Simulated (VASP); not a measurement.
# ZnS (P3m1) in VASP: further runs

The runs below take ZnS through single point, relaxation of shape and atoms at fixed volume, with PBE.

Program: VASP 6.6.1. These are calculated values, not measurements. Logs are shortened: lines on timing, memory, paths and dates and some standing lists are left out, and cuts for length are marked.

## (1) The cell of the first run

Symmetry: P3m1, No. 156, trigonal system. Conventional cell: a = 3.924 Å, b = 3.924 Å, c = 25.658 Å, α = 90.00°, β = 90.00°, γ = 120.00°. Within 3.2 Å of Zn (site symmetry 3m) lie 4 S at 2.40 Å. Within 3.2 Å of Zn (site symmetry 3m) lie 4 S at 2.40 Å. Within 3.2 Å of Zn (site symmetry 3m) lie 4 S at 2.40 Å. Zn (site symmetry 3m) has 4 S at 2.40 to 2.41 Å within 3.2 Å. Within 3.2 Å of Zn (site symmetry 3m) lie 4 S at 2.40 to 2.41 Å. Within 3.2 Å of Zn (site symmetry 3m) lie 4 S at 2.40 Å. Within 3.2 Å of Zn (site symmetry 3m) lie 4 S at 2.40 Å. Within 3.2 Å of Zn (site symmetry 3m) lie 4 S at 2.40 Å.

## (2) Single point, PBE (21.38 Å³/atom)

INCAR

```
ALGO = Normal
EDIFF = 1E-6
ENCUT = 520
GGA = PE
ISIF = 2
ISMEAR = 0
LASPH = T
LCHARG = F
LREAL = Auto
LWAVE = F
NBANDS = 86
NELM = 100
PREC = Accurate
SIGMA = 0.02
```

KPOINTS

```
k-points
0
Gamma
  9 9 2
```

POSCAR

```
ZnS
1.0
    3.9235381884      0.0000000000      0.0000000000
   -1.9617690942      3.3978837438      0.0000000000
    0.0000000000      0.0000000000     25.6576669925
Zn S
8 8
Direct
    0.3333333333      0.6666666667      0.1251575801
    0.0000000000      0.0000000000      0.0002629988
    0.6666666667      0.3333333333      0.6248324129
    0.6666666667      0.3333333333      0.8751883806
    0.0000000000      0.0000000000      0.7499146686
    0.3333333333      0.6666666667      0.4999181653
    0.0000000000      0.0000000000      0.3749978189
    0.6666666667      0.3333333333      0.2500776401
    0.6666666667      0.3333333333      0.3437595417
    0.6666666667      0.3333333333      0.7185047828
    0.3333333333      0.6666666667      0.2188391387
    0.0000000000      0.0000000000      0.8437460603
    0.6666666667      0.3333333333      0.9690014798
    0.0000000000      0.0000000000      0.0939209450
    0.3333333333      0.6666666667      0.5935995606
    0.0000000000      0.0000000000      0.4686798260
```

Potentials or basis: VASP PAW PBE potentials, release 64 (Zn, S).

Launch:

```bash
> cat potpaw_PBE.64/Zn/POTCAR potpaw_PBE.64/S/POTCAR > POTCAR
> mpirun -np 1 vasp_std > vasp.out
```

OUTCAR:

```text
EDIFF = 1E-6
   ENCUT = 520
   GGA = PE
   ISIF = 2
   ISMEAR = 0
   LASPH = T
   LREAL = Auto
   NELM = 100
   PREC = Accurate

 ion  position               nearest neighbor table
   1  0.333  0.667  0.125-  14 2.40  14 2.40  14 2.40  11 2.40
   2  0.000  0.000  0.000-  14 2.40  13 2.40  13 2.40  13 2.40
   3  0.667  0.333  0.625-  15 2.40  15 2.40  15 2.40  10 2.40
   4  0.667  0.333  0.875-  12 2.40  12 2.40  12 2.40  13 2.41
   5  0.000  0.000  0.750-  10 2.40  10 2.40  10 2.40  12 2.41
   6  0.333  0.667  0.500-  16 2.40  16 2.40  16 2.40  15 2.40
[... 8 lines left out ...]
  15  0.333  0.667  0.594-   3 2.40   3 2.40   3 2.40   6 2.40
  16  0.000  0.000  0.469-   6 2.40   6 2.40   6 2.40   7 2.40

  LATTYP: Found a hexagonal cell.
 ALAT       =     3.9235381884
 C/A-ratio  =     6.5394207372

  Lattice vectors:

 A1 = (   3.9235381884,   0.0000000000,   0.0000000000)
 A2 = (  -1.9617690942,   3.3978837438,   0.0000000000)
 A3 = (   0.0000000000,   0.0000000000,  25.6576669925)

Analysis of symmetry for initial positions (statically):
=====================================================================
 Subroutine PRICEL returns:
 Original cell was already a primitive cell.

 Routine SETGRP: Setting up the symmetry group for a
 hexagonal supercell.

 Subroutine GETGRP returns: Found  6 space group operations
 (whereof  6 operations were pure point group operations)
 out of a pool of 24 trial point group operations.

The static configuration has the point symmetry C_3v.

Analysis of symmetry for dynamics (positions and initial velocities):
=====================================================================
 Subroutine PRICEL returns:
 Original cell was already a primitive cell.

 Routine SETGRP: Setting up the symmetry group for a
 hexagonal supercell.

 Subroutine GETGRP returns: Found  6 space group operations
 (whereof  6 operations were pure point group operations)
 out of a pool of 24 trial point group operations.

The dynamic configuration has the point symmetry C_3v.

 Subroutine INISYM returns: Found  6 space group operations
 (whereof  6 operations are pure point group operations),
 and found     1 'primitive' translations

----------------------------------------------------------------------------------------

                                     Primitive cell

  volume of cell :     342.0610

  direct lattice vectors                    reciprocal lattice vectors
     3.923538188  0.000000000  0.000000000     0.254871994  0.147150414  0.000000000
    -1.961769094  3.397883744  0.000000000     0.000000000  0.294300828  0.000000000
     0.000000000  0.000000000 25.657666993     0.000000000  0.000000000  0.038974705

  length of vectors
     3.923538188  3.923538188 25.657666993     0.294300828  0.294300828  0.038974705

  position of ions in fractional coordinates (direct lattice)
     0.333333333  0.666666667  0.125157580
     0.000000000  0.000000000  0.000262999
     0.666666667  0.333333333  0.624832413
     0.666666667  0.333333333  0.875188381
     0.000000000  0.000000000  0.749914669
     0.333333333  0.666666667  0.499918165
[... 8 lines left out ...]
     0.333333333  0.666666667  0.593599561
     0.000000000  0.000000000  0.468679826

  ion indices of the primitive-cell ions
   primitive index   ion index
                 1           1
                 2           2
                 3           3
                 4           4
                 5           5
                 6           6
[... 8 lines left out ...]
                15          15
                16          16

----------------------------------------------------------------------------------------

 KPOINTS: k-points

Automatic generation of k-mesh.
 Grid dimensions read from file:
 generate k-points for:    9    9    2

 Generating k-lattice:

  Cartesian coordinates                     Fractional coordinates (reciprocal lattice)
     0.028319110  0.016350046  0.000000000     0.111111111  0.000000000  0.000000000
     0.000000000  0.032700092  0.000000000     0.000000000  0.111111111  0.000000000
     0.000000000  0.000000000  0.019487352     0.000000000  0.000000000  0.500000000

  Length of vectors
     0.032700092  0.032700092  0.019487352

  Shift w.r.t. Gamma in fractional coordinates (k-lattice)
     0.000000000  0.000000000  0.000000000

 Subroutine IBZKPT returns following result:
 ===========================================

 Found     24 irreducible k-points:

 Following reciprocal coordinates:
            Coordinates               Weight
  0.000000  0.000000  0.000000      1.000000
  0.111111  0.000000  0.000000      6.000000
  0.222222  0.000000  0.000000      6.000000
  0.333333  0.000000  0.000000      6.000000
  0.444444  0.000000  0.000000      6.000000
  0.111111  0.111111  0.000000      6.000000
[... 16 lines left out ...]
  0.333333  0.222222  0.500000     12.000000
  0.333333  0.333333  0.500000      2.000000
   k-points           NKPTS =     24   k-points in BZ     NKDIM =     24   number of bands    NBANDS=     86
   number of dos      NEDOS =    301   number of ions     NIONS =     16
   total plane-waves  NPLWV = 172800
   dimension x,y,z NGX =    30 NGY =   30 NGZ =  192
   dimension x,y,z NGXF=    60 NGYF=   60 NGZF=  384
   ions per type =               8   8
   NGX,Y,Z   is equivalent  to a cutoff of  12.71, 12.71, 12.44 a.u.
   NGXF,Y,Z  is equivalent  to a cutoff of  25.42, 25.42, 24.88 a.u.
 SYSTEM =  unknown system
   PREC   = accura    normal or accurate (medium, high low for compatibility)
   ISTART =      0    job   : 0-new  1-cont  2-samecut
   ICHARG =      2    charge: 1-file 2-atom 10-const
   ISPIN  =      1    spin polarized calculation?
   LNONCOLLINEAR =      F non collinear calculations
   LSORBIT =      F    spin-orbit coupling
   LASPH  =      T    aspherical Exc in radial PAW
   ENCUT  =  520.0 eV  38.22 Ry    6.18 a.u.   7.30  7.30 47.71*2*pi/ulx,y,z
   NELM   =    100;   NELMIN=  2; NELMDL= -5     # of ELM steps
   EDIFF  = 0.1E-05   stopping-criterion for ELM
   LREAL  =      T    real-space projection
   EDIFFG = 0.1E-04   stopping-criterion for IOM
   NSW    =      0    number of steps for IOM
   IBRION =     -1    ionic relax: 0-MD 1-quasi-New 2-CG
   NFREE  =      0    steps in history (QN), initial steepest desc. (CG)
   ISIF   =      2    stress and relaxation
   ISYM   =      2    0-nonsym 1-usesym 2-fastsym
   POTIM  = 0.5000    time-step for ionic-motion
   TEBEG  =    0.0;   TEEND  =   0.0 temperature during run
   PSTRESS=    0.0 pullay stress
   NELECT =     144.0000    total number of electrons
   NUPDOWN=      -1.0000    fix difference up-down
   EMIN   =  10.00;   EMAX   =-10.00  energy-range for DOS
   EFERMI =   0.00;   METHOD = LEGACY
   ISMEAR =     0;   SIGMA  =   0.02  broadening in eV -4-tet -1-fermi 0-gaus
   EFERMI_NEDOS =   21; number of points for ismear=-14 and -15
   IALGO  =     38    algorithm
   IMIX   =      4    mixing-type and parameters
     AMIX     =   0.40;   BMIX     =  1.00
     AMIX_MAG =   1.60;   BMIX_MAG =  1.00
  volume/ion in A,a.u.               =      21.38       144.27
  Fermi-wavevector in a.u.,A,eV,Ry     =   1.226953  2.318604 20.482385  1.505413
  Thomas-Fermi vector in A             =   2.361934
   LORBIT       =      0    0 simple, 1 ext, 2 COOP (PROOUT), +10 PAW based schemes
   GGA     = PE    functional components
   LHFCALC =     F    Hartree Fock is set to
   AEXX    =    0.0000 exact exchange contribution
   IVDW    =     0    specifies the selected vdW correction
   LEPSILON=     F    determine dielectric tensor
   LRPA    =     F    only Hartree local field effects (RPA)
 non-spin polarized calculation
 Gauss-broadening in eV      SIGMA  =   0.02
  energy-cutoff  :      520.00
  volume of cell :      342.06
 maximum number of plane-waves:      9288
 NGX is ok and might be reduce to    30

 number of electron     143.9999988 magnetization

 Free energy of the ion-electron system (eV)
  ---------------------------------------------------
  ext. energy  EPLUGINS =         0.00000000
  ---------------------------------------------------
  free energy    TOTEN  =       -54.60828635 eV

  energy without entropy =      -54.60828635  energy(sigma->0) =      -54.60828635

 E-fermi :   1.4858     XC(G=0):  -9.2553

 val. band max:        1.3975676155   @ k =   0.0000   0.0000   0.0000
 cond. band min:       3.1796157962   @ k =   0.0000   0.0000   0.0000
 fundamental gap:      1.7820481808
 Fermi energy:         1.4857868607

 k-point     1 :       0.0000    0.0000    0.0000
  band No.  band energies     occupation
      1     -11.2234      2.00000
      2     -11.1242      2.00000
      3     -11.1189      2.00000
      4     -10.8600      2.00000
      5     -10.8598      2.00000
      6     -10.5705      2.00000
[... 76 lines left out ...]
     83       7.7950      0.00000
     84       7.7962      0.00000

 k-point     2 :       0.1111    0.0000    0.0000
  band No.  band energies     occupation
      1     -11.1518      2.00000
      2     -11.0559      2.00000
      3     -11.0507      2.00000
      4     -10.8023      2.00000
      5     -10.8007      2.00000
      6     -10.5250      2.00000
[... 1903 lines left out ...]
     83       7.0542      0.00000
     84       7.1979      0.00000

 k-point    24 :       0.3333    0.3333    0.5000
  band No.  band energies     occupation
      1     -10.2482      2.00000
      2     -10.2478      2.00000
      3     -10.2444      2.00000
      4     -10.2405      2.00000
      5     -10.2366      2.00000
      6     -10.2342      2.00000
[... 76 lines left out ...]
     83       7.5048      0.00000
     84       7.5054      0.00000
 [bands above 84 left out]

------------------------ aborting loop because EDIFF is reached ----------------------------------------

  FORCE on cell =-STRESS in cart. coord.  units (eV):
  Direction    XX          YY          ZZ          XY          YZ          ZX
  --------------------------------------------------------------------------------------
  -------------------------------------------------------------------------------------
  Total       -7.3531534     -7.3531534     -7.3659689     -0.0000000      0.0000000      0.0000000
  in kB      -34.4413881    -34.4413881    -34.5014142     -0.0000000      0.0000000      0.0000000
  external PRESSURE =     -34.4613968 kB  Pullay stress =       0.0000000 kB

 VOLUME and BASIS-vectors are now :
 -----------------------------------------------------------------------------
  energy-cutoff  :      520.00
  volume of cell :      342.06
      direct lattice vectors                 reciprocal lattice vectors
     3.923538188  0.000000000  0.000000000     0.254871994  0.147150414  0.000000000
    -1.961769094  3.397883744  0.000000000     0.000000000  0.294300828  0.000000000
     0.000000000  0.000000000 25.657666993     0.000000000  0.000000000  0.038974705

 POSITION                                       TOTAL-FORCE (eV/Angst)
 -----------------------------------------------------------------------------------
     -0.00000      2.26526      3.21125         0.000000      0.000000     -0.002099
      0.00000      0.00000      0.00675        -0.000000     -0.000000     -0.006973
      1.96177      1.13263     16.03174        -0.000000      0.000000     -0.001192
      1.96177      1.13263     22.45529         0.000000      0.000000     -0.007779
      0.00000      0.00000     19.24106         0.000000      0.000000     -0.002768
     -0.00000      2.26526     12.82673         0.000000      0.000000     -0.001393
[... 8 lines left out ...]
     -0.00000      2.26526     15.23038         0.000000      0.000000      0.005071
      0.00000      0.00000     12.02523         0.000000      0.000000      0.003521
 -----------------------------------------------------------------------------------
    total drift:                               -0.000004     -0.000004     -0.002241

  FREE ENERGIE OF THE ION-ELECTRON SYSTEM (eV)
  ---------------------------------------------------
  free  energy   TOTEN  =       -54.6082863524 eV

  energy  without entropy=      -54.6082863524  energy(sigma->0) =      -54.60828635
```

It took 34 min on 1 thread of Intel Xeon 8259CL, shared host; peak memory 0.68 GiB.

Results:

```yaml
Free_energy: -54.6083 eV
Pressure: -3.4 GPa
Largest_force: 0.008 eV/Å
Band_gap_on_the_k_mesh: 1.78 eV
```

Forces on the atoms (eV/Å):
```
Zn   0.000  0.000 -0.002
Zn   0.000  0.000 -0.007
Zn   0.000  0.000 -0.001
Zn   0.000  0.000 -0.008
Zn   0.000  0.000 -0.003
Zn   0.000  0.000 -0.001
Zn   0.000  0.000 -0.002
Zn   0.000  0.000 -0.002
S    0.000  0.000  0.002
S    0.000  0.000  0.008
S    0.000  0.000  0.000
S    0.000  0.000  0.007
S    0.000  0.000  0.001
S    0.000  0.000 -0.001
S    0.000  0.000  0.005
S    0.000  0.000  0.004
```

Caveat: the cell stands under tension. A k mesh can miss the band edges.

(Continued in part 2 of 2.)
